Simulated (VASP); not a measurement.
# C (Fm-3m) in VASP: settings compared, part 3 of 3

VASP 6.6.1. Earlier steps stand in the parts before.

### 5 Electric field gradients, r2SCAN (functional r2scan, volume scaled by 1.04)

Contents of POSCAR:

```
C
1.0
    0.0000000000      1.5632670684      1.5632670684
    1.5632670684      0.0000000000      1.5632670684
    1.5632670684      1.5632670684      0.0000000000
C
1
Direct
    0.0000000000      0.0000000000      0.0000000000
```

Contents of INCAR.step1:

```
ALGO = Normal
EDIFF = 1E-5
ENCUT = 580
GGA = PE
GGA_COMPAT = False
ISMEAR = -1
LASPH = True
LCHARG = False
LREAL = False
LWAVE = True
NBANDS = 8
NELM = 120
PREC = Accurate
SIGMA = 0.03
```

Contents of INCAR.step2:

```
ALGO = Normal
EDIFF = 1E-8
ENCUT = 580
GGA_COMPAT = False
ISIF = 2
ISMEAR = -1
ISTART = 1
LASPH = True
LCHARG = False
LEFG = True
LMIXTAU = True
LREAL = False
LWAVE = False
METAGGA = R2SCAN
NBANDS = 8
NELM = 120
PREC = Accurate
SIGMA = 0.03
```

Contents of KPOINTS:

```
k-points
0
Gamma
  16 16 16
```

Potentials or basis: VASP PAW PBE potentials, release 64 (C).

Started as:

```bash
> cat potpaw_PBE.64/C/POTCAR > POTCAR
> cp INCAR.step1 INCAR
> mpirun -np 1 vasp_std > vasp.out
> cp INCAR.step2 INCAR
> mpirun -np 1 vasp_std > vasp.out
```

OUTCAR:

```text
EDIFF = 1E-8
   ENCUT = 580
   ISIF = 2
   ISMEAR = -1
   ISTART = 1
   LASPH = True
   LREAL = False
   METAGGA = R2SCAN
   NELM = 120
   PREC = Accurate

 ion  position               nearest neighbor table
   1  0.000  0.000  0.000-

  LATTYP: Found a face centered cubic cell.
 ALAT       =     3.1265341368

  Lattice vectors:

 A1 = (   0.0000000000,   1.5632670684,   1.5632670684)
 A2 = (   1.5632670684,   0.0000000000,   1.5632670684)
 A3 = (   1.5632670684,   1.5632670684,   0.0000000000)

Analysis of symmetry for initial positions (statically):
=====================================================================
 Subroutine PRICEL returns:
 Original cell was already a primitive cell.

 Routine SETGRP: Setting up the symmetry group for a
 face centered cubic supercell.

 Subroutine GETGRP returns: Found 48 space group operations
 (whereof 48 operations were pure point group operations)
 out of a pool of 48 trial point group operations.

The static configuration has the point symmetry O_h .

Analysis of symmetry for dynamics (positions and initial velocities):
=====================================================================
 Subroutine PRICEL returns:
 Original cell was already a primitive cell.

 Routine SETGRP: Setting up the symmetry group for a
 face centered cubic supercell.

 Subroutine GETGRP returns: Found 48 space group operations
 (whereof 48 operations were pure point group operations)
 out of a pool of 48 trial point group operations.

The dynamic configuration has the point symmetry O_h .

 Subroutine INISYM returns: Found 48 space group operations
 (whereof 48 operations are pure point group operations),
 and found     1 'primitive' translations

----------------------------------------------------------------------------------------

                                     Primitive cell

  volume of cell :       7.6406

  direct lattice vectors                    reciprocal lattice vectors
     0.000000000  1.563267068  1.563267068    -0.319842981  0.319842981  0.319842981
     1.563267068  0.000000000  1.563267068     0.319842981 -0.319842981  0.319842981
     1.563267068  1.563267068  0.000000000     0.319842981  0.319842981 -0.319842981

  length of vectors
     2.210793490  2.210793490  2.210793490     0.553984294  0.553984294  0.553984294

  position of ions in fractional coordinates (direct lattice)
     0.000000000  0.000000000  0.000000000

  ion indices of the primitive-cell ions
   primitive index   ion index
                 1           1

----------------------------------------------------------------------------------------

 KPOINTS: k-points

Automatic generation of k-mesh.
 Grid dimensions read from file:
 generate k-points for:   16   16   16

[... 61 lines left out ...]
   ENCUT  =  580.0 eV  42.63 Ry    6.53 a.u.   4.34  4.34  4.34*2*pi/ulx,y,z
   NELM   =    120;   NELMIN=  2; NELMDL=  0     # of ELM steps
   EDIFF  = 0.1E-07   stopping-criterion for ELM
   LREAL  =      F    real-space projection
   EDIFFG = 0.1E-06   stopping-criterion for IOM
   NSW    =      0    number of steps for IOM
   IBRION =     -1    ionic relax: 0-MD 1-quasi-New 2-CG
   NFREE  =      0    steps in history (QN), initial steepest desc. (CG)
   ISIF   =      2    stress and relaxation
   ISYM   =      2    0-nonsym 1-usesym 2-fastsym
   POTIM  = 0.5000    time-step for ionic-motion
   TEBEG  =    0.0;   TEEND  =   0.0 temperature during run
   PSTRESS=    0.0 pullay stress
   NELECT =       4.0000    total number of electrons
   NUPDOWN=      -1.0000    fix difference up-down
   EMIN   =  10.00;   EMAX   =-10.00  energy-range for DOS
   EFERMI =   0.00;   METHOD = LEGACY
   ISMEAR =    -1;   SIGMA  =   0.03  broadening in eV -4-tet -1-fermi 0-gaus
   EFERMI_NEDOS =   21; number of points for ismear=-14 and -15
   IALGO  =     38    algorithm
   IMIX   =      4    mixing-type and parameters
     AMIX     =   0.40;   BMIX     =  1.00
     AMIX_MAG =   1.60;   BMIX_MAG =  1.00
  volume/ion in A,a.u.               =       7.64        51.56
  Fermi-wavevector in a.u.,A,eV,Ry     =   1.319426  2.493353 23.686172  1.740885
  Thomas-Fermi vector in A             =   2.449325
   LORBIT       =      0    0 simple, 1 ext, 2 COOP (PROOUT), +10 PAW based schemes
   METAGGA = R2SCAN    functional components
   LHFCALC =     F    Hartree Fock is set to
   AEXX    =    0.0000 exact exchange contribution
   IVDW    =     0    specifies the selected vdW correction
   LEPSILON=     F    determine dielectric tensor
   LRPA    =     F    only Hartree local field effects (RPA)
 non-spin polarized calculation
  energy-cutoff  :      580.00
  volume of cell :        7.64
 maximum number of plane-waves:       259
 NGX is ok and might be reduce to    18
   NGX =  9   NGY =  9   NGZ =  9

 number of electron       4.0000000 magnetization

 Free energy of the ion-electron system (eV)
  ---------------------------------------------------
  ext. energy  EPLUGINS =         0.00000000
  ---------------------------------------------------
  free energy    TOTEN  =        -5.12643647 eV

  energy without entropy =       -5.12428676  energy(sigma->0) =       -5.12536162

 E-fermi :   7.0809     XC(G=0): -13.4574

 val. band max:        7.0635884275   @ k =  -0.3750   0.2500   0.0000
 cond. band min:       7.0861368287   @ k =  -0.3125   0.3125   0.1250
 fundamental gap:      0.0225484011
 Fermi energy:         7.0808794416

 k-point     1 :       0.0000    0.0000    0.0000
  band No.  band energies     occupation
      1     -12.2713      2.00000
      2      15.3180      0.00000
      3      15.3180      0.00000
      4      15.3180      0.00000
      5      37.7501      0.00000
      6      37.7501      0.00000
      7      37.7501      0.00000
      8      38.6359      0.00000
[... 243 lines left out ...]
 k-point    24 :      -0.0625    0.0625    0.0000
  band No.  band energies     occupation
      1     -11.8460      2.00000
      2      14.2714      0.00000
      3      14.6564      0.00000
      4      15.2895      0.00000
      5      35.0348      0.00000
      6      38.2486      0.00000
      7      38.4900      0.00000
      8      38.5356      0.00000

 [... further k-points ...]
[... 5 lines left out ...]
  --------------------------------------------------------------------------------------
  -------------------------------------------------------------------------------------
  Total       -0.1888057     -0.1888057     -0.1888057     -0.0000000      0.0000000      0.0000000
  in kB      -39.5909705    -39.5909705    -39.5909705     -0.0000000      0.0000000      0.0000000
  external PRESSURE =     -39.5909705 kB  Pullay stress =       0.0000000 kB

 VOLUME and BASIS-vectors are now :
 -----------------------------------------------------------------------------
  energy-cutoff  :      580.00
  volume of cell :        7.64
      direct lattice vectors                 reciprocal lattice vectors
     0.000000000  1.563267068  1.563267068    -0.319842981  0.319842981  0.319842981
     1.563267068  0.000000000  1.563267068     0.319842981 -0.319842981  0.319842981
     1.563267068  1.563267068  0.000000000     0.319842981  0.319842981 -0.319842981

 POSITION                                       TOTAL-FORCE (eV/Angst)
 -----------------------------------------------------------------------------------
      0.00000      0.00000      0.00000         0.000000      0.000000     -0.000000
 -----------------------------------------------------------------------------------
    total drift:                                0.000000     -0.000000     -0.000000

  FREE ENERGIE OF THE ION-ELECTRON SYSTEM (eV)
  ---------------------------------------------------
  free  energy   TOTEN  =        -5.1264364707 eV

  energy  without entropy=       -5.1242867610  energy(sigma->0) =       -5.12536162

 Electric field gradients (V/A^2)
---------------------------------------------------------------------
 ion       V_xx      V_yy      V_zz      V_xy      V_xz      V_yz
---------------------------------------------------------------------
   1       0.000     0.000    -0.000     0.000     0.000     0.000
---------------------------------------------------------------------

 Electric field gradients after diagonalization (V/A^2)
 (convention: |V_zz| > |V_xx| > |V_yy|)
----------------------------------------------------------------------
 ion       V_xx      V_yy      V_zz     asymmetry (V_yy - V_xx)/ V_zz
----------------------------------------------------------------------
   1      -0.000    -0.000     0.000       0.000
----------------------------------------------------------------------

           NMR quadrupolar parameters

 Cq : quadrupolar parameter    Cq=e*Q*V_zz/h
 eta: asymmetry parameters     (V_yy - V_xx)/ V_zz
 Q  : nuclear electric quadrupole moment in mb (millibarn)
----------------------------------------------------------------------
 ion       Cq(MHz)       eta       Q (mb)
----------------------------------------------------------------------
   1       0.000       0.000       1.000
----------------------------------------------------------------------
```

OSZICAR.step1:

```text
N       E                     dE             d eps       ncg     rms          rms(c)
DAV:   1    -0.282411878827E+01   -0.28241E+01   -0.23583E+03  2464   0.507E+02
DAV:   2    -0.464762224739E+01   -0.18235E+01   -0.15489E+01  3248   0.292E+01
DAV:   3    -0.465601617718E+01   -0.83939E-02   -0.83772E-02  2496   0.214E+00
DAV:   4    -0.465601857923E+01   -0.24020E-05   -0.24026E-05  3400   0.356E-02
DAV:   5    -0.465601858008E+01   -0.85441E-09   -0.25072E-09  2528   0.238E-04    0.770E-01
DAV:   6    -0.465493403463E+01    0.10845E-02   -0.17916E-03  2360   0.238E-01    0.437E-01
DAV:   7    -0.465494758481E+01   -0.13550E-04   -0.25157E-03  2464   0.290E-01    0.412E-02
DAV:   8    -0.465498171013E+01   -0.34125E-04   -0.51663E-05  2592   0.569E-02    0.679E-03
DAV:   9    -0.465498139087E+01    0.31926E-06   -0.15513E-07  1312   0.350E-03
   1 F= -.46549814E+01 E0= -.46539965E+01  d E =-.196973E-02
```

It took 29 s on 1 thread of AMD EPYC 9R45 (Zen 5), shared host; peak memory 0.09 GiB.

What came out:

```yaml
Free_energy: -5.1264 eV
Pressure: -4.0 GPa
Band_gap_on_the_k_mesh: zero (band 2 reaches 15.32 eV, above the bottom of band 3 at 3.59 eV)
```

Caveat: without QUAD_EFG the Cq values of the log hold for a quadrupole moment of 1 mb, not for the nuclei; the PAW data sets were made with another functional, which shifts forces and pressure a little.

### 6 The runs side by side

```tsv
level	potentials or basis	cell	cutoff (eV)	gap on the mesh (eV)	pressure (GPa)
LDA	VASP PAW LDA potentials, release 64 (C)	a = 2.182 Å, angles 60.0°, 1 atom	520	none	-9.7
r2SCAN	VASP PAW PBE potentials, release 64 (C)	a = 2.182 Å, angles 60.0°, 1 atom	520	none	2.1
PBEsol	VASP PAW PBE potentials, release 64 (C)	a = 2.153 Å, angles 60.0°, 1 atom	520	none	0.0
r2SCAN	VASP PAW PBE potentials, release 64 (C)	a = 2.211 Å, angles 60.0°, 1 atom	580	none	-4.0
```

Alike in all rows: task electric field gradients; no spin polarisation; k mesh 16 × 16 × 16; smearing fermi-dirac 0.03 eV.

Caveats: the PAW data sets were made with another functional, which shifts forces and pressure a little (some runs).

Total energies depend on the potentials used, so only differences within one code and one set of settings carry meaning.
